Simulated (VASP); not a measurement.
# Fe (Fm-3m) in VASP: further runs

Fe is run at these levels: PBE; tasks: single point.

All numbers are computed with VASP 6.6.1; they aren't measurements. Logs are shortened: lines on timing, memory, paths and dates and some standing lists are left out, and cuts for length are marked.

## (1) The cell of the first run

It takes space group Fm-3m (No. 225, cubic). Conventional cell: a = 3.541 Å, b = 3.541 Å, c = 3.541 Å, α = 90.00°, β = 90.00°, γ = 90.00°. Fe (site symmetry m-3m) has 12 Fe at 2.50 Å within 3.3 Å.

## (2) Single point, PBE (volume scaled by 1.08)

File INCAR:

```
PREC = Accurate ; ENCUT = 520
EDIFF = 1E-6 ; ISMEAR = -1
SIGMA = 0.1 ; LREAL = F
LASPH = T ; NELM = 100
ALGO = Normal ; ISIF = 2
LWAVE = F ; LCHARG = F
GGA = PE ; NBANDS = 10
```

File KPOINTS:

```
regular mesh
0
Gamma
  26 26 26
```

File POSCAR:

```
Fe
1.0
    0.0000000000      1.7703730756      1.7703730756
    1.7703730756      0.0000000000      1.7703730756
    1.7703730756      1.7703730756      0.0000000000
Fe
1
Direct
    0.0000000000      0.0000000000      0.0000000000
```

Potentials or basis: VASP PAW PBE potentials, release 64 (Fe).

Launch:

```bash
$ cat potpaw_PBE.64/Fe/POTCAR > POTCAR
$ mpirun -np 1 vasp_std > vasp.out
```

OUTCAR:

```text
PREC = Accurate
   ENCUT = 520
   EDIFF = 1E-6
   ISMEAR = -1
   LREAL = F
   LASPH = T
   NELM = 100
   ISIF = 2
   GGA = PE

 ion  position               nearest neighbor table
   1  0.000  0.000  0.000-

  LATTYP: Found a face centered cubic cell.
 ALAT       =     3.5407461512

  Lattice vectors:

 A1 = (   0.0000000000,   1.7703730756,   1.7703730756)
 A2 = (   1.7703730756,   0.0000000000,   1.7703730756)
 A3 = (   1.7703730756,   1.7703730756,   0.0000000000)

Analysis of symmetry for initial positions (statically):
=====================================================================
 Subroutine PRICEL returns:
 Original cell was already a primitive cell.

 Routine SETGRP: Setting up the symmetry group for a
 face centered cubic supercell.

 Subroutine GETGRP returns: Found 48 space group operations
 (whereof 48 operations were pure point group operations)
 out of a pool of 48 trial point group operations.

The static configuration has the point symmetry O_h .

Analysis of symmetry for dynamics (positions and initial velocities):
=====================================================================
 Subroutine PRICEL returns:
 Original cell was already a primitive cell.

 Routine SETGRP: Setting up the symmetry group for a
 face centered cubic supercell.

 Subroutine GETGRP returns: Found 48 space group operations
 (whereof 48 operations were pure point group operations)
 out of a pool of 48 trial point group operations.

The dynamic configuration has the point symmetry O_h .

 Subroutine INISYM returns: Found 48 space group operations
 (whereof 48 operations are pure point group operations),
 and found     1 'primitive' translations

----------------------------------------------------------------------------------------

                                     Primitive cell

  volume of cell :      11.0975

  direct lattice vectors                    reciprocal lattice vectors
     0.000000000  1.770373076  1.770373076    -0.282426347  0.282426347  0.282426347
     1.770373076  0.000000000  1.770373076     0.282426347 -0.282426347  0.282426347
     1.770373076  1.770373076  0.000000000     0.282426347  0.282426347 -0.282426347

  length of vectors
     2.503685614  2.503685614  2.503685614     0.489176782  0.489176782  0.489176782

  position of ions in fractional coordinates (direct lattice)
     0.000000000  0.000000000  0.000000000

  ion indices of the primitive-cell ions
   primitive index   ion index
                 1           1

----------------------------------------------------------------------------------------

 KPOINTS: regular mesh

Automatic generation of k-mesh.
 Grid dimensions read from file:
 generate k-points for:   26   26   26

 Generating k-lattice:

  Cartesian coordinates                     Fractional coordinates (reciprocal lattice)
    -0.010862552  0.010862552  0.010862552     0.038461538  0.000000000  0.000000000
     0.010862552 -0.010862552  0.010862552     0.000000000  0.038461538  0.000000000
     0.010862552  0.010862552 -0.010862552     0.000000000  0.000000000  0.038461538

  Length of vectors
     0.018814492  0.018814492  0.018814492

  Shift w.r.t. Gamma in fractional coordinates (k-lattice)
     0.000000000  0.000000000  0.000000000

 Subroutine IBZKPT returns following result:
 ===========================================

 Found    511 irreducible k-points:

 Following reciprocal coordinates:
            Coordinates               Weight
  0.000000  0.000000  0.000000      1.000000
  0.038462  0.000000  0.000000      8.000000
  0.076923  0.000000  0.000000      8.000000
  0.115385  0.000000  0.000000      8.000000
  0.153846  0.000000  0.000000      8.000000
  0.192308  0.000000  0.000000      8.000000
[... 16 lines left out ...]
  0.346154  0.038462  0.000000     24.000000
  0.384615  0.038462  0.000000     24.000000
 [... further k-points ...]
   k-points           NKPTS =    511   k-points in BZ     NKDIM =    511   number of bands    NBANDS=     10
   number of dos      NEDOS =    301   number of ions     NIONS =      1
   total plane-waves  NPLWV =   8000
   dimension x,y,z NGX =    20 NGY =   20 NGZ =   20
   dimension x,y,z NGXF=    40 NGYF=   40 NGZF=   40
   ions per type =               1
   NGX,Y,Z   is equivalent  to a cutoff of  13.28, 13.28, 13.28 a.u.
   NGXF,Y,Z  is equivalent  to a cutoff of  26.56, 26.56, 26.56 a.u.
 SYSTEM =  unknown system
   PREC   = accura    normal or accurate (medium, high low for compatibility)
   ISTART =      0    job   : 0-new  1-cont  2-samecut
   ICHARG =      2    charge: 1-file 2-atom 10-const
   ISPIN  =      1    spin polarized calculation?
   LNONCOLLINEAR =      F non collinear calculations
   LSORBIT =      F    spin-orbit coupling
   LASPH  =      T    aspherical Exc in radial PAW
   ENCUT  =  520.0 eV  38.22 Ry    6.18 a.u.   4.66  4.66  4.66*2*pi/ulx,y,z
   NELM   =    100;   NELMIN=  2; NELMDL= -5     # of ELM steps
   EDIFF  = 0.1E-05   stopping-criterion for ELM
   LREAL  =      F    real-space projection
   EDIFFG = 0.1E-04   stopping-criterion for IOM
   NSW    =      0    number of steps for IOM
   IBRION =     -1    ionic relax: 0-MD 1-quasi-New 2-CG
   NFREE  =      0    steps in history (QN), initial steepest desc. (CG)
   ISIF   =      2    stress and relaxation
   ISYM   =      2    0-nonsym 1-usesym 2-fastsym
   POTIM  = 0.5000    time-step for ionic-motion
   TEBEG  =    0.0;   TEEND  =   0.0 temperature during run
   PSTRESS=    0.0 pullay stress
   NELECT =       8.0000    total number of electrons
   NUPDOWN=      -1.0000    fix difference up-down
   EMIN   =  10.00;   EMAX   =-10.00  energy-range for DOS
   EFERMI =   0.00;   METHOD = LEGACY
   ISMEAR =    -1;   SIGMA  =   0.10  broadening in eV -4-tet -1-fermi 0-gaus
   EFERMI_NEDOS =   21; number of points for ismear=-14 and -15
   IALGO  =     38    algorithm
   IMIX   =      4    mixing-type and parameters
     AMIX     =   0.40;   BMIX     =  1.00
     AMIX_MAG =   1.60;   BMIX_MAG =  1.00
  volume/ion in A,a.u.               =      11.10        74.89
  Fermi-wavevector in a.u.,A,eV,Ry     =   1.467901  2.773930 29.316918  2.154733
  Thomas-Fermi vector in A             =   2.583463
   LORBIT       =      0    0 simple, 1 ext, 2 COOP (PROOUT), +10 PAW based schemes
   GGA     = PE    functional components
[... 5 lines left out ...]
 non-spin polarized calculation
  energy-cutoff  :      520.00
  volume of cell :       11.10
 maximum number of plane-waves:       310
   NGX =  9   NGY =  9   NGZ =  9

 number of electron       7.9999995 magnetization

 Free energy of the ion-electron system (eV)
  ---------------------------------------------------
  ext. energy  EPLUGINS =         0.00000000
  ---------------------------------------------------
  free energy    TOTEN  =        -8.05144753 eV

  energy without entropy =       -7.98640684  energy(sigma->0) =       -8.01892718

 E-fermi :   5.9329     XC(G=0): -13.2999

 val. band max:        5.9317719382   @ k =  -0.3846   0.3462   0.0000
 cond. band min:       5.9388869558   @ k =  -0.3462   0.3846   0.0385
 fundamental gap:      0.0071150176
 Fermi energy:         5.9329115526

 k-point     1 :       0.0000    0.0000    0.0000
  band No.  band energies     occupation
      1      -2.4449      2.00000
      2       4.4849      2.00000
      3       4.4849      2.00000
      4       4.4849      2.00000
      5       5.8596      1.35091
      6       5.8596      1.35091
      7      28.5706      0.00000
      8      33.4969      0.00000
      9      33.4969      0.00000
     10      33.4969      0.00000

 k-point     2 :       0.0385    0.0000    0.0000
  band No.  band energies     occupation
      1      -2.3855      2.00000
      2       4.4638      2.00000
      3       4.5017      2.00000
      4       4.5017      2.00000
      5       5.8515      1.38592
      6       5.8515      1.38592
      7      28.4979      0.00000
      8      32.6265      0.00000
      9      33.4041      0.00000
     10      33.4041      0.00000

 k-point     3 :       0.0769    0.0000    0.0000
  band No.  band energies     occupation
      1      -2.2091      2.00000
      2       4.4031      2.00000
      3       4.5490      2.00000
      4       4.5490      2.00000
      5       5.8304      1.47213
      6       5.8304      1.47213
      7      28.1642      0.00000
      8      31.2068      0.00000
      9      33.1735      0.00000
     10      33.1735      0.00000

 k-point     4 :       0.1154    0.0000    0.0000
  band No.  band energies     occupation
      1      -1.9205      2.00000
      2       4.3115      2.00000
      3       4.6168      2.00000
      4       4.6168      2.00000
      5       5.8063      1.56016
      6       5.8063      1.56016
      7      27.2429      0.00000
      8      30.2115      0.00000
      9      32.8873      0.00000
     10      32.8873      0.00000

 k-point     5 :       0.1538    0.0000    0.0000
  band No.  band energies     occupation
      1      -1.5289      2.00000
      2       4.2032      2.00000
      3       4.6871      1.99999
      4       4.6871      1.99999
      5       5.7973      1.59010
      6       5.7973      1.59010
      7      25.7362      0.00000
      8      29.7317      0.00000
      9      32.5997      0.00000
     10      32.5997      0.00000

 k-point     6 :       0.1923    0.0000    0.0000
  band No.  band energies     occupation
      1      -1.0494      2.00000
      2       4.0982      2.00000
      3       4.7352      1.99999
      4       4.7352      1.99999
      5       5.8272      1.48441
      6       5.8272      1.48441
      7      24.0061      0.00000
      8      29.4105      0.00000
      9      32.3366      0.00000
     10      32.3366      0.00000

 k-point     7 :       0.2308    0.0000    0.0000
  band No.  band energies     occupation
      1      -0.5068      2.00000
      2       4.0242      2.00000
      3       4.7418      1.99999
      4       4.7418      1.99999
      5       5.9132      1.09839
      6       5.9132      1.09839
      7      22.2382      0.00000
      8      29.0760      0.00000
      9      32.1082      0.00000
     10      32.1082      0.00000

 k-point     8 :       0.2692    0.0000    0.0000
  band No.  band energies     occupation
      1       0.0595      2.00000
      2       4.0202      2.00000
      3       4.7066      1.99999
      4       4.7066      1.99999
      5       6.0519      0.46657
      6       6.0519      0.46657
      7      20.5010      0.00000
      8      28.7018      0.00000
      9      31.9172      0.00000
     10      31.9172      0.00000

 k-point     9 :       0.3077    0.0000    0.0000
  band No.  band energies     occupation
      1       0.5898      2.00000
      2       4.1388      2.00000
      3       4.6445      1.99999
      4       4.6445      1.99999
      5       6.2226      0.10461
      6       6.2226      0.10461
      7      18.8310      0.00000
      8      28.3126      0.00000
      9      31.7629      0.00000
     10      31.7629      0.00000
[... 118 lines left out ...]
 k-point    19 :       0.1923    0.0385    0.0000
  band No.  band energies     occupation
      1      -1.1691      2.00000
      2       4.0987      2.00000
      3       4.7394      1.99999
      4       4.7475      1.99999
      5       5.7022      1.81888
      6       5.9168      1.08041
      7      24.6292      0.00000
      8      29.2752      0.00000
      9      31.2814      0.00000
     10      33.6892      0.00000

 k-point    20 :       0.2308    0.0385    0.0000
  band No.  band energies     occupation
      1      -0.6458      2.00000
      2       4.0097      2.00000
      3       4.7519      1.99999
      4       4.7689      1.99998
      5       5.7701      1.67187
      6       5.9950      0.69904
      7      22.8621      0.00000
      8      28.9511      0.00000
      9      30.9785      0.00000
     10      33.6457      0.00000

 k-point    21 :       0.2692    0.0385    0.0000
  band No.  band energies     occupation
      1      -0.0835      2.00000
      2       3.9736      2.00000
      3       4.7151      1.99999
      4       4.7491      1.99999
      5       5.9087      1.12064
      6       6.1200      0.26684
      7      21.1084      0.00000
      8      28.6028      0.00000
      9      30.7340      0.00000
     10      33.4807      0.00000

 k-point    22 :       0.3077    0.0385    0.0000
  band No.  band energies     occupation
      1       0.4650      2.00000
      2       4.0368      2.00000
      3       4.6466      1.99999
      4       4.6978      1.99999
      5       6.0983      0.32125
      6       6.2765      0.06238
      7      19.4104      0.00000
      8      28.2364      0.00000
      9      30.5514      0.00000
     10      33.2058      0.00000

 k-point    23 :       0.3462    0.0385    0.0000
  band No.  band energies     occupation
      1       0.9303      2.00000
      2       4.2506      2.00000
      3       4.5682      2.00000
      4       4.6307      2.00000
      5       6.3150      0.04286
      6       6.4419      0.01225
      7      17.8007      0.00000
      8      27.8790      0.00000
      9      30.4363      0.00000
     10      32.8042      0.00000

 k-point    24 :       0.3846    0.0385    0.0000
  band No.  band energies     occupation
      1       1.2571      2.00000
      2       4.4815      2.00000
      3       4.5618      2.00000
      4       4.6491      1.99999
      5       6.5421      0.00451
      6       6.5940      0.00269
      7      16.3195      0.00000
      8      27.5593      0.00000
      9      30.3976      0.00000
     10      32.2942      0.00000

 [... further k-points ...]
[... 5 lines left out ...]
  --------------------------------------------------------------------------------------
  -------------------------------------------------------------------------------------
  Total       -1.2765506     -1.2765506     -1.2765506     -0.0000000      0.0000000      0.0000000
  in kB     -184.2995306   -184.2995306   -184.2995306     -0.0000000      0.0000000      0.0000000
  external PRESSURE =    -184.2995306 kB  Pullay stress =       0.0000000 kB

 VOLUME and BASIS-vectors are now :
 -----------------------------------------------------------------------------
  energy-cutoff  :      520.00
  volume of cell :       11.10
      direct lattice vectors                 reciprocal lattice vectors
     0.000000000  1.770373076  1.770373076    -0.282426347  0.282426347  0.282426347
     1.770373076  0.000000000  1.770373076     0.282426347 -0.282426347  0.282426347
     1.770373076  1.770373076  0.000000000     0.282426347  0.282426347 -0.282426347

 POSITION                                       TOTAL-FORCE (eV/Angst)
 -----------------------------------------------------------------------------------
      0.00000      0.00000      0.00000        -0.000000     -0.000000      0.000000
 -----------------------------------------------------------------------------------
    total drift:                                0.000000     -0.000000     -0.000000

  FREE ENERGIE OF THE ION-ELECTRON SYSTEM (eV)
  ---------------------------------------------------
  free  energy   TOTEN  =        -8.0514475268 eV

  energy  without entropy=       -7.9864068352  energy(sigma->0) =       -8.01892718
```

Wall time 37 s (1 thread of Intel Xeon Platinum 8259CL at 2.50GHz (Skylake/Cascade Lake), shared host); peak memory 0.17 GiB.

What came out:

- Free energy: -8.0514 eV
- Pressure: -18.4 GPa
- Band gap on the k mesh: zero (band 4 reaches 7.05 eV, above the bottom of band 5 at 5.18 eV)

Caveat: the cell differs from its parent crystal (volume scaled by 1.08); the run has no spin polarisation.

## (3) Single point, PBE (volume scaled by 1.12)

File INCAR:

```
  ALGO = Normal
  EDIFF = 1E-6
  ENCUT = 520
  GGA = PE
  ISIF = 2
  ISMEAR = -1
  LASPH = T
  LCHARG = F
  LREAL = F
  LWAVE = F
  NBANDS = 10
  NELM = 100
  PREC = Accurate
  SIGMA = 0.1
```

File KPOINTS:

```
k-points
0
Gamma
  26 26 26
```

File POSCAR:

```
Fe
1.0
    0.0000000000      1.7919651191      1.7919651191
    1.7919651191      0.0000000000      1.7919651191
    1.7919651191      1.7919651191      0.0000000000
Fe
1
Direct
    0.0000000000      0.0000000000      0.0000000000
```

Potentials or basis: VASP PAW PBE potentials, release 64 (Fe).

Launch:

```bash
$ cat potpaw_PBE.64/Fe/POTCAR > POTCAR
$ mpirun -np 1 vasp_std > vasp.out
```

Run time: 40 s. Hardware: 1 thread of Intel Xeon Platinum 8259CL at 2.50GHz (Skylake/Cascade Lake), shared host; peak memory 0.18 GiB.

Results (log left out):

```yaml
Free_energy: -7.9957 eV
Pressure: -24.7 GPa
Band_gap_on_the_k_mesh: zero (band 4 reaches 6.62 eV, above the bottom of band 5 at 4.85 eV)
```

Levels at points of the mesh, in eV from the Fermi level:
```tsv
k point	band 2	band 3	band 4	band 5	band 6	band 7
(0.00, 0.00, 0.00)	-1.37	-1.37	-1.37	-0.07	-0.07	22.33
(0.50, 0.00, 0.00)	-1.45	-1.45	0.22	0.83	0.83	7.24
(0.50, 0.50, 0.00)	-3.54	0.80	1.06	1.06	2.97	10.49
```

Caveat: the cell differs from its parent crystal (volume scaled by 1.12); the run has no spin polarisation. Spin polarisation is off, so any magnetic state and its effect on volume and gap are missing.

## (4) Single point, PBE, collinear spin, ferromagnetic start

This run uses another cell than the first one, of 12.07 Å³/atom, 1.088 times its volume.

File INCAR:

```
SYSTEM = Fe
ALGO = Normal
EDIFF = 1E-6
ENCUT = 600
GGA = PE
GGA_COMPAT = .FALSE.
ISIF = 2
ISMEAR = -1
ISPIN = 2
LASPH = .TRUE.
LCHARG = .TRUE.
LELF = .TRUE.
LMAXMIX = 4
LORBIT = 11
LREAL = .FALSE.
LVHAR = .TRUE.
LWAVE = .FALSE.
MAGMOM = 2.618
NBANDS = 14
NELM = 200
PREC = Accurate
SIGMA = 0.1
```

File KPOINTS:

```
k-points
0
G
  8 8 8
  0 0 0
```

File POSCAR:

```
Fe
1.0
    0.0000000000      1.8208597609      1.8208597609
    1.8208597609      0.0000000000      1.8208597609
    1.8208597609      1.8208597609      0.0000000000
Fe
1
Direct
    0.0000000000      0.0000000000      0.0000000000
```

Launch:

```bash
$ cat potpaw_PBE.64/Fe/POTCAR > POTCAR
$ mpirun -np 1 vasp_std > vasp.out
```

Wall time 25 s (1 thread of AMD EPYC 7R43 (Zen 3), shared host); peak memory 0.11 GiB.

Results (log left out):

```yaml
Free_energy: -8.1093 eV
Pressure: 1.2 GPa
Net_moment: 2.67 μB per cell
Site_moments: Fe +2.66 μB
Valence_electrons_inside_the_program's_atomic_spheres: Fe 7.15
```

Levels at points of the mesh, in eV from the Fermi level:
Spin up:
```csv
k point,band 2,band 3,band 4,band 5,band 6,band 7,band 8,band 9
"(0.00, 0.00, 0.00)",-2.44,-2.44,-2.44,-1.48,-1.48,21.74,25.74,25.74
"(0.50, 0.00, 0.00)",-2.61,-2.61,-0.56,-0.56,-0.15,5.95,20.38,23.40
"(0.50, 0.50, 0.00)",-4.32,-0.71,-0.28,-0.28,2.46,9.16,14.00,14.00
```
Spin down:
```csv
k point,band 1,band 2,band 3,band 4,band 5,band 6
"(0.00, 0.00, 0.00)",-8.07,-0.02,-0.02,-0.02,1.58,1.58
"(0.50, 0.00, 0.00)",-3.38,0.01,0.01,0.03,2.36,2.36
"(0.50, 0.50, 0.00)",-3.11,-2.37,2.48,2.50,2.50,2.74
```

Caveat: the k points lie up to 0.37 Å⁻¹ apart.

## (5) The runs side by side

| spin | cell | k mesh | cutoff (eV) | gap on the mesh (eV) | pressure (GPa) |
| --- | --- | --- | --- | --- | --- |
| off | a = 2.504 Å, angles 60.0°, 1 atom | 26 × 26 × 26 | 520 | none | -18.4 |
| off | a = 2.534 Å, angles 60.0°, 1 atom | 26 × 26 × 26 | 520 | none | -24.7 |
| collinear, ferromagnetic start | a = 2.575 Å, angles 60.0°, 1 atom | 8 × 8 × 8 | 600 | none | 1.2 |

Alike in all rows: task single point; level PBE; potentials or basis VASP PAW PBE potentials, release 64 (Fe); smearing fermi-dirac 0.1 eV.

Caveats: some runs use coarse meshes.

Total energies depend on the potentials used, so only differences within one code and one set of settings carry meaning.
